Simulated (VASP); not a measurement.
# NiO (Fm-3m) in VASP: notebook

NiO is run at these levels: PBE; tasks: relaxation of shape and atoms at fixed volume.

Program: VASP 6.6.1. These are calculated values, not measurements. Logs are shortened: lines on timing, memory, paths and dates and some standing lists are left out, and cuts for length are marked.

**1. The cell of the first run**

It takes space group Fm-3m (No. 225, cubic). The conventional cell has a = 4.187 Å, b = 4.187 Å, c = 4.187 Å, α = 90.00°, β = 90.00°, γ = 90.00°. Ni (site symmetry m-3m) has 6 O at 2.09 Å within 2.8 Å. Within 2.8 Å of O (site symmetry m-3m) lie 6 Ni at 2.09 Å.

**2. Relaxation of shape and atoms at fixed volume, PBE (9.17 Å³/atom)**

File INCAR:

```
PREC = Accurate ; ENCUT = 600
EDIFF = 1E-7 ; ISMEAR = 0
SIGMA = 0.05 ; LREAL = F
LASPH = T ; NELM = 80
ALGO = Normal ; ISIF = 4
LWAVE = F ; LCHARG = F
GGA = PE ; IBRION = 2
NSW = 60 ; EDIFFG = -0.01
```

File KPOINTS:

```
Automatic mesh
0
Gamma
  14 14 14
```

File POSCAR:

```
NiO
1.0
    1.4802574848      0.8546270573      2.4172370487
   -1.4802574848      0.8546270573      2.4172370487
    0.0000000000     -1.7092541147      2.4172370487
Ni O
1 1
Direct
    1.0000000000      0.0000000000      0.0000000000
    0.5000000000      0.5000000000      0.5000000000
```

Potentials or basis: VASP PAW PBE potentials, release 64 (Ni, O).

Launch:

```console
cat potpaw_PBE.64/Ni/POTCAR potpaw_PBE.64/O/POTCAR > POTCAR
mpirun -np 1 vasp_std > vasp.out
```

OUTCAR:

```text
PREC = Accurate
   ENCUT = 600
   EDIFF = 1E-7
   ISMEAR = 0
   LREAL = F
   LASPH = T
   NELM = 80
   ISIF = 4
   GGA = PE
   IBRION = 2
   NSW = 60
   EDIFFG = -0.01

 ion  position               nearest neighbor table
   1  0.000  0.000  0.000-   2 2.09   2 2.09   2 2.09   2 2.09   2 2.09   2 2.09
   2  0.500  0.500  0.500-   1 2.09   1 2.09   1 2.09   1 2.09   1 2.09   1 2.09

  LATTYP: Found a face centered cubic cell.
 ALAT       =     4.1867850621

  Lattice vectors:

 A1 = (   1.4802574848,   0.8546270573,   2.4172370487)
 A2 = (  -1.4802574848,   0.8546270573,   2.4172370487)
 A3 = (   0.0000000000,  -1.7092541147,   2.4172370487)

Analysis of symmetry for initial positions (statically):
=====================================================================
 Subroutine PRICEL returns:
 Original cell was already a primitive cell.

 Routine SETGRP: Setting up the symmetry group for a
 face centered cubic supercell.

 Subroutine GETGRP returns: Found 48 space group operations
 (whereof 48 operations were pure point group operations)
 out of a pool of 48 trial point group operations.

The static configuration has the point symmetry O_h .

Analysis of symmetry for dynamics (positions and initial velocities):
=====================================================================
 Subroutine PRICEL returns:
 Original cell was already a primitive cell.

 Routine SETGRP: Setting up the symmetry group for a
 face centered cubic supercell.

 Subroutine GETGRP returns: Found 48 space group operations
 (whereof 48 operations were pure point group operations)
 out of a pool of 48 trial point group operations.

The dynamic configuration has the point symmetry O_h .

 Subroutine INISYM returns: Found 48 space group operations
 (whereof 48 operations are pure point group operations),
 and found     1 'primitive' translations

----------------------------------------------------------------------------------------

                                     Primitive cell

  volume of cell :      18.3478

  direct lattice vectors                    reciprocal lattice vectors
     1.480257485  0.854627057  2.417237049     0.337779072  0.195016838  0.137898488
    -1.480257485  0.854627057  2.417237049    -0.337779072  0.195016838  0.137898488
     0.000000000 -1.709254115  2.417237049     0.000000000 -0.390033677  0.137898488

  length of vectors
     2.960504109  2.960504109  2.960504109     0.413693439  0.413693439  0.413693439

  position of ions in fractional coordinates (direct lattice)
     0.000000000  0.000000000  0.000000000
     0.500000000  0.500000000  0.500000000

  ion indices of the primitive-cell ions
   primitive index   ion index
                 1           1
                 2           2

----------------------------------------------------------------------------------------

 KPOINTS: Automatic mesh

Automatic generation of k-mesh.
 Grid dimensions read from file:
 generate k-points for:   14   14   14

 Generating k-lattice:

  Cartesian coordinates                     Fractional coordinates (reciprocal lattice)
     0.024127077  0.013929774  0.009849892     0.071428571  0.000000000  0.000000000
    -0.024127077  0.013929774  0.009849892     0.000000000  0.071428571  0.000000000
     0.000000000 -0.027859548  0.009849892     0.000000000  0.000000000  0.071428571

  Length of vectors
     0.029549531  0.029549531  0.029549531

  Shift w.r.t. Gamma in fractional coordinates (k-lattice)
     0.000000000  0.000000000  0.000000000

 Subroutine IBZKPT returns following result:
 ===========================================

 Found    104 irreducible k-points:

 Following reciprocal coordinates:
            Coordinates               Weight
  0.000000  0.000000  0.000000      1.000000
  0.071429 -0.000000  0.000000      8.000000
  0.142857 -0.000000  0.000000      8.000000
  0.214286  0.000000  0.000000      8.000000
  0.285714  0.000000  0.000000      8.000000
  0.357143  0.000000  0.000000      8.000000
[... 16 lines left out ...]
  0.214286  0.142857 -0.000000     24.000000
  0.285714  0.142857  0.000000     24.000000
 [... further k-points ...]
   k-points           NKPTS =    104   k-points in BZ     NKDIM =    104   number of bands    NBANDS=     12
   number of dos      NEDOS =    301   number of ions     NIONS =      2
   total plane-waves  NPLWV =  13824
   dimension x,y,z NGX =    24 NGY =   24 NGZ =   24
   dimension x,y,z NGXF=    48 NGYF=   48 NGZF=   48
   ions per type =               1   1
   NGX,Y,Z   is equivalent  to a cutoff of  13.48, 13.48, 13.48 a.u.
   NGXF,Y,Z  is equivalent  to a cutoff of  26.95, 26.95, 26.95 a.u.
 SYSTEM =  unknown system
   PREC   = accura    normal or accurate (medium, high low for compatibility)
   ISTART =      0    job   : 0-new  1-cont  2-samecut
   ICHARG =      2    charge: 1-file 2-atom 10-const
   ISPIN  =      1    spin polarized calculation?
   LNONCOLLINEAR =      F non collinear calculations
   LSORBIT =      F    spin-orbit coupling
   LASPH  =      T    aspherical Exc in radial PAW
   ENCUT  =  600.0 eV  44.10 Ry    6.64 a.u.   5.91  5.91  5.91*2*pi/ulx,y,z
   NELM   =     80;   NELMIN=  2; NELMDL= -5     # of ELM steps
   EDIFF  = 0.1E-06   stopping-criterion for ELM
   LREAL  =      F    real-space projection
   EDIFFG = -.1E-01   stopping-criterion for IOM
   NSW    =     60    number of steps for IOM
   IBRION =      2    ionic relax: 0-MD 1-quasi-New 2-CG
   NFREE  =      1    steps in history (QN), initial steepest desc. (CG)
   ISIF   =      4    stress and relaxation
   ISYM   =      2    0-nonsym 1-usesym 2-fastsym
   POTIM  = 0.5000    time-step for ionic-motion
   TEBEG  =    0.0;   TEEND  =   0.0 temperature during run
   PSTRESS=    0.0 pullay stress
   NELECT =      16.0000    total number of electrons
   NUPDOWN=      -1.0000    fix difference up-down
   EMIN   =  10.00;   EMAX   =-10.00  energy-range for DOS
   EFERMI =   0.00;   METHOD = LEGACY
   ISMEAR =     0;   SIGMA  =   0.05  broadening in eV -4-tet -1-fermi 0-gaus
   EFERMI_NEDOS =   21; number of points for ismear=-14 and -15
   IALGO  =     38    algorithm
   IMIX   =      4    mixing-type and parameters
     AMIX     =   0.40;   BMIX     =  1.00
     AMIX_MAG =   1.60;   BMIX_MAG =  1.00
  volume/ion in A,a.u.               =       9.17        61.91
  Fermi-wavevector in a.u.,A,eV,Ry     =   1.564060  2.955644 33.283703  2.446283
  Thomas-Fermi vector in A             =   2.666739
   LORBIT       =      0    0 simple, 1 ext, 2 COOP (PROOUT), +10 PAW based schemes
   GGA     = PE    functional components
   LHFCALC =     F    Hartree Fock is set to
   AEXX    =    0.0000 exact exchange contribution
   IVDW    =     0    specifies the selected vdW correction
   LEPSILON=     F    determine dielectric tensor
   LRPA    =     F    only Hartree local field effects (RPA)
 conjugate gradient relaxation of ions
 non-spin polarized calculation
 Gauss-broadening in eV      SIGMA  =   0.05
  energy-cutoff  :      600.00
  volume of cell :       18.35
 maximum number of plane-waves:       624
   NGX = 11   NGY = 11   NGZ = 11

 number of electron      16.0000000 magnetization

 Free energy of the ion-electron system (eV)
  ---------------------------------------------------
  ext. energy  EPLUGINS =         0.00000000
  ---------------------------------------------------
  free energy    TOTEN  =       -11.37797035 eV

  energy without entropy =      -11.37483098  energy(sigma->0) =      -11.37640066

 E-fermi :   7.7158     XC(G=0): -12.6422

 val. band max:        7.7118731356   @ k =   0.2857   0.0714   0.0000
 cond. band min:       7.7293068638   @ k =   0.3571   0.1429   0.0000
 fundamental gap:      0.0174337281
 Fermi energy:         7.7157793445

 k-point     1 :       0.0000    0.0000    0.0000
  band No.  band energies     occupation
      1     -12.6212      2.00000
      2       4.6789      2.00000
      3       4.6789      2.00000
      4       4.6790      2.00000
      5       5.9214      2.00000
      6       5.9215      2.00000
      7       5.9215      2.00000
      8       6.2394      2.00000
      9       6.2394      2.00000
     10       9.3626      0.00000
     11      25.5907      0.00000
     12      26.8123      0.00000

 k-point     2 :       0.0714   -0.0000    0.0000
  band No.  band energies     occupation
      1     -12.5648      2.00000
      2       4.2171      2.00000
      3       4.4157      2.00000
      4       4.4157      2.00000
      5       5.9766      2.00000
      6       5.9767      2.00000
      7       6.0475      2.00000
      8       6.5065      2.00000
      9       6.5065      2.00000
     10       9.7243      0.00000
     11      24.3275      0.00000
     12      26.6332      0.00000

 k-point     3 :       0.1429   -0.0000    0.0000
  band No.  band energies     occupation
      1     -12.4028      2.00000
      2       3.2616      2.00000
      3       3.9151      2.00000
      4       3.9151      2.00000
      5       6.0884      2.00000
      6       6.0885      2.00000
      7       6.2278      2.00000
      8       7.0633      2.00000
      9       7.0633      2.00000
     10      10.5758      0.00000
     11      22.5158      0.00000
     12      25.9329      0.00000

 k-point     4 :       0.2143    0.0000    0.0000
  band No.  band energies     occupation
      1     -12.1567      2.00000
      2       2.2005      2.00000
      3       3.4139      2.00000
      4       3.4140      2.00000
      5       6.2426      2.00000
      6       6.2426      2.00000
      7       6.4122      2.00000
      8       7.6613      1.87678
      9       7.6613      1.87676
     10      11.5676      0.00000
     11      20.8081      0.00000
     12      24.8161      0.00000

 k-point     5 :       0.2857    0.0000    0.0000
  band No.  band energies     occupation
      1     -11.8646      2.00000
      2       1.2073      2.00000
      3       2.9863      2.00000
      4       2.9863      2.00000
      5       6.4166      2.00000
      6       6.4166      2.00000
      7       6.6220      2.00000
      8       8.2060      0.00000
      9       8.2060      0.00000
     10      12.4617      0.00000
     11      19.3866      0.00000
     12      23.6773      0.00000
[... 228 lines left out ...]
      1     -12.4738      2.00000
      2       3.5933      2.00000
      3       4.0237      2.00000
      4       4.2977      2.00000
      5       5.9832      2.00000
      6       6.1463      2.00000
      7       6.1746      2.00000
      8       6.5158      2.00000
      9       7.0274      2.00000
     10      10.2547      0.00000
     11      23.3562      0.00000
     12      25.3817      0.00000

 k-point    22 :       0.1429    0.1429    0.0000
  band No.  band energies     occupation
      1     -12.3386      2.00000
      2       2.7477      2.00000
      3       4.1376      2.00000
      4       4.1376      2.00000
      5       5.7366      2.00000
      6       6.3110      2.00000
      7       6.5045      2.00000
      8       6.5046      2.00000
      9       7.1287      2.00000
     10      11.1179      0.00000
     11      22.9498      0.00000
     12      25.2307      0.00000

 k-point    23 :       0.2143    0.1429   -0.0000
  band No.  band energies     occupation
      1     -12.1658      2.00000
      2       2.1582      2.00000
      3       3.7594      2.00000
      4       3.8494      2.00000
      5       5.7454      2.00000
      6       6.3747      2.00000
      7       6.6455      2.00000
      8       6.8217      2.00000
      9       7.4464      2.00000
     10      11.9235      0.00000
     11      21.8798      0.00000
     12      23.4609      0.00000

 k-point    24 :       0.2857    0.1429    0.0000
  band No.  band energies     occupation
      1     -11.9285      2.00000
      2       1.5293      2.00000
      3       3.2027      2.00000
      4       3.4485      2.00000
      5       5.8772      2.00000
      6       6.5176      2.00000
      7       6.7662      2.00000
      8       7.2561      2.00000
      9       7.8995      0.00000
     10      12.7828      0.00000
     11      20.3912      0.00000
     12      22.2911      0.00000

 [... further k-points ...]
[... 5 lines left out ...]
  --------------------------------------------------------------------------------------
  -------------------------------------------------------------------------------------
  Total       -0.4592880     -0.4592880     -0.4592830     -0.0000000      0.0000000      0.0000000
  in kB      -40.1061813    -40.1061813    -40.1057399     -0.0000000      0.0000000      0.0000000
  external PRESSURE =     -40.1060341 kB  Pullay stress =       0.0000000 kB

 VOLUME and BASIS-vectors are now :
 -----------------------------------------------------------------------------
  energy-cutoff  :      600.00
  volume of cell :       18.35
      direct lattice vectors                 reciprocal lattice vectors
     1.480257485  0.854627057  2.417237049     0.337779072  0.195016838  0.137898488
    -1.480257485  0.854627057  2.417237049    -0.337779072  0.195016838  0.137898488
     0.000000000 -1.709254115  2.417237049     0.000000000 -0.390033677  0.137898488

 POSITION                                       TOTAL-FORCE (eV/Angst)
 -----------------------------------------------------------------------------------
      0.00000      0.00000      0.00000        -0.000000      0.000000     -0.000000
      0.00000     -0.00000      3.62586         0.000000     -0.000000      0.000000
 -----------------------------------------------------------------------------------
    total drift:                               -0.000000      0.000000     -0.000000

  FREE ENERGIE OF THE ION-ELECTRON SYSTEM (eV)
  ---------------------------------------------------
  free  energy   TOTEN  =       -11.3779703481 eV

  energy  without entropy=      -11.3748309789  energy(sigma->0) =      -11.37640066

 reached required accuracy - stopping structural energy minimisation
```

It took 8.5 s on 1 thread of Intel Xeon 6975P-C (Granite Rapids), shared host; peak memory 0.15 GiB.

What came out:

- Free energy: -11.3780 eV
- Pressure after relaxing: -4.0 GPa
- Band gap on the k mesh: zero (bands 8 and 9 overlap by 2.79 eV)

Final structure:
```
CELL_PARAMETERS angstrom
1.48026 0.85463 2.41724
-1.48026 0.85463 2.41724
0.00000 -1.70925 2.41724
ATOMIC_POSITIONS crystal
Ni 0.00000 0.00000 0.00000
O 0.50000 0.50000 0.50000
```

Levels at points of the mesh, in eV from the Fermi level:
```csv
k point,band 4,band 5,band 6,band 7,band 8,band 9,band 10,band 11,band 12
"(0.00, 0.00, 0.00)",-3.04,-1.79,-1.79,-1.79,-1.48,-1.48,1.65,17.87,19.10
"(0.50, 0.00, 0.00)",-5.32,-0.98,-0.98,-0.62,1.31,1.31,5.70,10.04,14.21
"(0.50, 0.50, 0.00)",-4.30,-2.75,-1.09,-0.72,-0.72,-0.59,6.44,10.55,12.49
```

Caveat: the relaxation stopped at its first step, so nothing moved; the run has no spin polarisation; semilocal functionals often make such compounds metallic where correlation or magnetic order opens a gap, which also shifts bond lengths. With open d or f shells a metallic result of PBE can be an artefact of self-interaction; +U or a hybrid may open a gap.

**3. Relaxation of shape and atoms at fixed volume, PBE (9.35 Å³/atom)**

This run uses another cell than the first one, of 9.35 Å³/atom.

File INCAR:

```
PREC = Accurate
ENCUT = 600
EDIFF = 1E-6
ISMEAR = 0
SIGMA = 0.05
LREAL = False
LASPH = True
NELM = 80
ALGO = Normal
ISIF = 4
LWAVE = False
LCHARG = False
GGA = PE
IBRION = 2
NSW = 60
EDIFFG = -0.01
```

KPOINTS is that of step 2.

File POSCAR:

```
NiO
1.0
    1.4898698157      0.8601767392      2.4329338330
   -1.4898698157      0.8601767392      2.4329338330
    0.0000000000     -1.7203534784      2.4329338330
Ni O
1 1
Direct
    1.0000000000      0.0000000000      0.0000000000
    0.5000000000      0.5000000000      0.5000000000
```

Potentials or basis: VASP PAW PBE potentials, release 64 (Ni, O).

Launch:

```console
cat potpaw_PBE.64/Ni/POTCAR potpaw_PBE.64/O/POTCAR > POTCAR
mpirun -np 1 vasp_std > vasp.out
```

It took 8.6 s on 1 thread of Intel Xeon 6975P-C (Granite Rapids), shared host; peak memory 0.15 GiB.

Results (log left out):

* Free energy: -11.3659 eV
* Pressure after relaxing: -7.3 GPa
* Band gap on the k mesh: zero (bands 8 and 9 overlap by 2.71 eV)

Final structure:
```xyz
2
Lattice="1.4899 0.8602 2.4329 -1.4899 0.8602 2.4329 0.0000 -1.7204 2.4329" Properties=species:S:1:pos:R:3 pbc="T T T"
Ni    0.0000    0.0000    0.0000
O     0.0000    0.0000    3.6494
```

Levels at points of the mesh, in eV from the Fermi level:
| k point | band 4 | band 5 | band 6 | band 7 | band 8 | band 9 | band 10 | band 11 | band 12 |
| --- | --- | --- | --- | --- | --- | --- | --- | --- | --- |
| (0.00, 0.00, 0.00) | -2.95 | -1.73 | -1.73 | -1.73 | -1.43 | -1.43 | 1.56 | 17.82 | 18.96 |
| (0.50, 0.00, 0.00) | -5.18 | -0.95 | -0.95 | -0.60 | 1.28 | 1.28 | 5.67 | 9.87 | 14.10 |
| (0.50, 0.50, 0.00) | -4.18 | -2.65 | -1.06 | -0.70 | -0.70 | -0.59 | 6.33 | 10.44 | 12.42 |

Caveat: the relaxation stopped at its first step, so nothing moved; the run has no spin polarisation; semilocal functionals often make such compounds metallic where correlation or magnetic order opens a gap, which also shifts bond lengths. Spin polarisation is off, so any magnetic state and its effect on volume and gap are missing.
